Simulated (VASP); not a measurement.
# Ta2Si3 (C2/m) in VASP: a series of runs

The runs below take Ta2Si3 through single point, with PBE.

Program: VASP 6.6.1. These are calculated values, not measurements. Logs are shortened: lines on timing, memory, paths and dates and some standing lists are left out, and cuts for length are marked.

### Step 1. The cell of the first run

It takes space group C2/m (No. 12, monoclinic). Conventional cell: a = 9.098 Å, b = 3.619 Å, c = 5.169 Å, α = 90.00°, β = 108.49°, γ = 90.00°. Within 3.3 Å of Ta (site symmetry m) lie 8 Si at 2.53 to 3.26 Å and 3 Ta at 3.14 to 3.18 Å. Within 3.3 Å of Si (site symmetry 2/m) lie 6 Ta at 2.53 to 3.26 Å and 4 Si at 2.71 Å. Within 3.3 Å of Si (site symmetry m) lie 4 Si at 2.49 to 2.71 Å and 5 Ta at 2.62 to 2.73 Å.

### Step 2. Single point, PBE

The input, INCAR:

```
SYSTEM = Ta2Si3
PREC     = Accurate       ! precision mode
ENCUT    = 500            ! plane-wave cutoff, eV
EDIFF    = 1E-6           ! SCF threshold, eV
ISMEAR   = 0              ! smearing method
SIGMA    = 0.1            ! smearing width, eV
LREAL    = .FALSE.        ! projectors in reciprocal space
LASPH    = .TRUE.         ! aspherical terms in the spheres
NELM     = 120            ! most SCF steps
ALGO     = Normal         ! electronic algorithm
ISIF     = 2              ! what is computed and relaxed
LWAVE    = .FALSE.        ! write WAVECAR
LCHARG   = .FALSE.        ! write CHGCAR
GGA      = PE             ! functional
NBANDS   = 25             ! bands
GGA_COMPAT= .FALSE.
```

The input, KPOINTS:

```
regular mesh
0
G
  12 12 8
  0 0 0
```

The input, POSCAR:

```
Ta2Si3
1.0
    4.5491960366     -1.8097172189      0.0099967157
    4.5491960366      1.8097172189      0.0099967157
   -1.6503818947      0.0000000000      4.8989356129
Ta Si
2 3
Direct
    0.3781184514      0.3781184514      0.2064007274
    0.6218815486      0.6218815486      0.7935992726
    0.0000000000      0.0000000000      0.0000000000
    0.3112338352      0.3112338352      0.6638585537
    0.6887661648      0.6887661648      0.3361414463
```

Potentials or basis: VASP PAW PBE potentials, release 64 (Ta_pv, Si).

Run with:

```bash
cat potpaw_PBE.64/Ta_pv/POTCAR potpaw_PBE.64/Si/POTCAR > POTCAR
mpirun -np 1 vasp_std > vasp.out
```

OUTCAR:

```text
SYSTEM = Ta2Si3
   PREC = Accurate
   ENCUT = 500
   EDIFF = 1E-6
   ISMEAR = 0
   LREAL = .FALSE.
   LASPH = .TRUE.
   NELM = 120
   ISIF = 2
   GGA = PE

 ion  position               nearest neighbor table
   1  0.378  0.378  0.206-   3 2.53   3 2.53   4 2.62   4 2.67   5 2.69   5 2.73   5 2.73   2 3.14
                             2 3.18   2 3.18   3 3.26   2 3.53
   2  0.622  0.622  0.794-   3 2.53   3 2.53   5 2.62   5 2.67   4 2.69   4 2.73   4 2.73   1 3.14
                             1 3.18   1 3.18   3 3.26   1 3.53
   3  0.000  0.000  0.000-   2 2.53   2 2.53   1 2.53   1 2.53   5 2.71   4 2.71   5 2.71   4 2.71
                             1 3.26   2 3.26
   4  0.311  0.311  0.664-   5 2.49   5 2.49   1 2.62   1 2.67   2 2.69   3 2.71   3 2.71   2 2.73
                             2 2.73
   5  0.689  0.689  0.336-   4 2.49   4 2.49   2 2.62   2 2.67   1 2.69   3 2.71   3 2.71   1 2.73
                             1 2.73

  LATTYP: Found a base centered monoclinic cell.
 ALAT       =     9.0984140406
 B/A-ratio  =     0.3978093788
 C/A-ratio  =     0.5681716963
 COS(beta)  =    -0.3171728292

  Lattice vectors:

 A1 = (   4.5491960366,  -1.8097172189,   0.0099967157)
 A2 = (   4.5491960366,   1.8097172189,   0.0099967157)
 A3 = (  -1.6503818947,   0.0000000000,   4.8989356129)

Analysis of symmetry for initial positions (statically):
=====================================================================
 Subroutine PRICEL returns:
 Original cell was already a primitive cell.

 Routine SETGRP: Setting up the symmetry group for a
 base centered monoclinic supercell.

 Subroutine GETGRP returns: Found  4 space group operations
 (whereof  4 operations were pure point group operations)
 out of a pool of  4 trial point group operations.

The static configuration has the point symmetry C_2h.

Analysis of symmetry for dynamics (positions and initial velocities):
=====================================================================
 Subroutine PRICEL returns:
 Original cell was already a primitive cell.

 Routine SETGRP: Setting up the symmetry group for a
 base centered monoclinic supercell.

 Subroutine GETGRP returns: Found  4 space group operations
 (whereof  4 operations were pure point group operations)
 out of a pool of  4 trial point group operations.

The dynamic configuration has the point symmetry C_2h.

 Subroutine INISYM returns: Found  4 space group operations
 (whereof  4 operations are pure point group operations),
 and found     1 'primitive' translations

[... 96 lines left out ...]
   LSORBIT =      F    spin-orbit coupling
   LASPH  =      T    aspherical Exc in radial PAW
   ENCUT  =  500.0 eV  36.75 Ry    6.06 a.u.   8.93  8.93  9.43*2*pi/ulx,y,z
   NELM   =    120;   NELMIN=  2; NELMDL= -5     # of ELM steps
   EDIFF  = 0.1E-05   stopping-criterion for ELM
   LREAL  =      F    real-space projection
   EDIFFG = 0.1E-04   stopping-criterion for IOM
   NSW    =      0    number of steps for IOM
   IBRION =     -1    ionic relax: 0-MD 1-quasi-New 2-CG
   NFREE  =      0    steps in history (QN), initial steepest desc. (CG)
   ISIF   =      2    stress and relaxation
   ISYM   =      2    0-nonsym 1-usesym 2-fastsym
   POTIM  = 0.5000    time-step for ionic-motion
   TEBEG  =    0.0;   TEEND  =   0.0 temperature during run
   PSTRESS=    0.0 pullay stress
   NELECT =      34.0000    total number of electrons
   NUPDOWN=      -1.0000    fix difference up-down
   EMIN   =  10.00;   EMAX   =-10.00  energy-range for DOS
   EFERMI =   0.00;   METHOD = LEGACY
   ISMEAR =     0;   SIGMA  =   0.10  broadening in eV -4-tet -1-fermi 0-gaus
   EFERMI_NEDOS =   21; number of points for ismear=-14 and -15
   IALGO  =     38    algorithm
   IMIX   =      4    mixing-type and parameters
     AMIX     =   0.40;   BMIX     =  1.00
     AMIX_MAG =   1.60;   BMIX_MAG =  1.00
  volume/ion in A,a.u.               =      16.14       108.95
  Fermi-wavevector in a.u.,A,eV,Ry     =   1.227161  2.318999 20.489351  1.505925
  Thomas-Fermi vector in A             =   2.362135
   LORBIT       =      0    0 simple, 1 ext, 2 COOP (PROOUT), +10 PAW based schemes
   GGA     = PE    functional components
   LHFCALC =     F    Hartree Fock is set to
   AEXX    =    0.0000 exact exchange contribution
   IVDW    =     0    specifies the selected vdW correction
   LEPSILON=     F    determine dielectric tensor
   LRPA    =     F    only Hartree local field effects (RPA)
 non-spin polarized calculation
 Gauss-broadening in eV      SIGMA  =   0.10
  energy-cutoff  :      500.00
  volume of cell :       80.72
 maximum number of plane-waves:      2077
   NGX = 17   NGY = 17   NGZ = 19

 number of electron      33.9999999 magnetization

 Free energy of the ion-electron system (eV)
  ---------------------------------------------------
  ext. energy  EPLUGINS =         0.00000000
  ---------------------------------------------------
  free energy    TOTEN  =       -41.06147898 eV

  energy without entropy =      -41.05431133  energy(sigma->0) =      -41.05789516

 E-fermi :   7.8339     XC(G=0): -11.6468

 val. band max:        7.8318169705   @ k =   0.0000   0.0000   0.2500
 cond. band min:       7.8347005049   @ k =   0.1667   0.0833  -0.0000
 fundamental gap:      0.0028835344
 Fermi energy:         7.8338547559

 k-point     1 :       0.0000    0.0000    0.0000
  band No.  band energies     occupation
      1     -26.7104      2.00000
      2     -26.6692      2.00000
      3     -26.6329      2.00000
      4     -26.5516      2.00000
      5     -26.4958      2.00000
      6     -26.3074      2.00000
[... 661 lines left out ...]
     24      12.3825      0.00000
     25      12.6256      0.00000

 [... further k-points ...]
[... 5 lines left out ...]
  --------------------------------------------------------------------------------------
  -------------------------------------------------------------------------------------
  Total        0.0536962      0.0321157      0.0491528      0.0000000      0.0000000     -0.0090379
  in kB        1.0657512      0.6374254      0.9755743      0.0000000      0.0000000     -0.1793832
  external PRESSURE =       0.8929170 kB  Pullay stress =       0.0000000 kB

 VOLUME and BASIS-vectors are now :
 -----------------------------------------------------------------------------
  energy-cutoff  :      500.00
  volume of cell :       80.72
      direct lattice vectors                 reciprocal lattice vectors
     4.549196037 -1.809717219  0.009996716     0.109828225 -0.276286259  0.036999571
     4.549196037  1.809717219  0.009996716     0.109828225  0.276286259  0.036999571
    -1.650381895  0.000000000  4.898935613    -0.000448229  0.000000000  0.203974971

 POSITION                                       TOTAL-FORCE (eV/Angst)
 -----------------------------------------------------------------------------------
      3.09963      0.00000      1.01870        -0.002248      0.000000      0.007302
      4.34838      0.00000      3.90023         0.002248      0.000000     -0.007302
      0.00000      0.00000      0.00000         0.000000      0.000000      0.000000
      1.73611      0.00000      3.25842        -0.004349      0.000000     -0.008314
      5.71190      0.00000      1.66051         0.004349      0.000000      0.008314
 -----------------------------------------------------------------------------------
    total drift:                               -0.000000     -0.000000     -0.000000

  FREE ENERGIE OF THE ION-ELECTRON SYSTEM (eV)
  ---------------------------------------------------
  free  energy   TOTEN  =       -41.0614789847 eV

  energy  without entropy=      -41.0543113255  energy(sigma->0) =      -41.05789516
```

OSZICAR:

```text
N       E                     dE             d eps       ncg     rms          rms(c)
DAV:   1     0.218691061530E+03    0.21869E+03   -0.16829E+04 16048   0.123E+03
DAV:   2    -0.342668123992E+02   -0.25296E+03   -0.24446E+03 18570   0.329E+02
DAV:   3    -0.428007345210E+02   -0.85339E+01   -0.82989E+01 21386   0.544E+01
DAV:   4    -0.429333217960E+02   -0.13259E+00   -0.13200E+00 19148   0.696E+00
DAV:   5    -0.429355704430E+02   -0.22486E-02   -0.22464E-02 21358   0.891E-01    0.227E+01
DAV:   6    -0.412164070527E+02    0.17192E+01   -0.61551E+00 19700   0.135E+01    0.990E+00
DAV:   7    -0.410876811603E+02    0.12873E+00   -0.41347E-01 19607   0.356E+00    0.408E+00
DAV:   8    -0.410619185147E+02    0.25763E-01   -0.51477E-02 21184   0.129E+00    0.387E-01
DAV:   9    -0.410615082205E+02    0.41029E-03   -0.34561E-03 19960   0.336E-01    0.204E-01
DAV:  10    -0.410614885724E+02    0.19648E-04   -0.49362E-04 20045   0.154E-01    0.593E-02
DAV:  11    -0.410614818400E+02    0.67324E-05   -0.27929E-05 20440   0.332E-02    0.246E-02
DAV:  12    -0.410614797108E+02    0.21293E-05   -0.55869E-06 19564   0.150E-02    0.323E-03
DAV:  13    -0.410614789847E+02    0.72609E-06   -0.32145E-07 10355   0.360E-03
   1 F= -.41061479E+02 E0= -.41057895E+02  d E =-.716766E-02
```

stdout:

```text
POSCAR found type information on POSCAR TaSi
 POSCAR found :  2 types and       5 ions
 scaLAPACK will be used
 LDA part: xc-table for (Slater+PW92), standard interpolation
 POSCAR, INCAR and KPOINTS ok, starting setup
 FFT: planning ... GRIDC
 FFT: planning ... GRID_SOFT
 FFT: planning ... GRID
 WAVECAR not read
 entering main loop
```

It took 8.5 min on 1 thread of Oxide Virtual Turin-like, shared host; peak memory 0.57 GiB.

Results:

```yaml
Free_energy: -41.0615 eV
Pressure: 0.1 GPa
Largest_force: 0.009 eV/Å
Band_gap_on_the_k_mesh: zero (bands 17 and 18 overlap by 1.26 eV)
```

Forces on the atoms (eV/Å):
```
Ta  -0.002  0.000  0.007
Ta   0.002  0.000 -0.007
Si   0.000  0.000  0.000
Si  -0.004  0.000 -0.008
Si   0.004  0.000  0.008
```

Caveat: spin-orbit coupling is left out, which moves the levels of the heavy elements.

[end of part 1 of 2]
